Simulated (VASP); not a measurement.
Runs of VASP 6.6.1 on Se. The structure is that of space group Pm-3m (No. 221), or close to it. The cells are those of the table. 

```tsv
cell	gap on the mesh (eV)	pressure (GPa)
a = 2.895, b = 2.895, c = 2.768 Å, 1 atom	none	-5.9
a = 2.853, b = 2.853, c = 2.811 Å, 1 atom	none	-5.3
a = 2.811, b = 2.811, c = 2.853 Å, 1 atom	none	(b)
a = 2.895, b = 2.895, c = 2.811 Å, 1 atom	none	(a)
a = 2.811, b = 2.811, c = 2.895 Å, 1 atom	none	-5.2
```

Alike in all rows: task single point; level LDA; potentials or basis VASP PAW LDA potentials, release 64 (Se); no spin polarisation; k mesh 16 × 16 × 16; cutoff (eV) 520; smearing gaussian 0.15 eV.

Question: Estimate the missing entries.

Answer: (a) -6.9; (b) -4.3.

Caveats: the cell stands under tension.

A k mesh can miss the band edges, and the runs leave out spin-orbit coupling on Se.

A gap of «none» marks levels without a gap at the run's occupations.

Run times: 5 timed runs behind this (LDA single point) took 13 to 35 s of wall time each (median 26 s), on one MPI rank of various Intel Xeon processors. Launch command: `mpirun -np 1 vasp_std > vasp.out`. The hosts were shared with other jobs, which can slow a run.
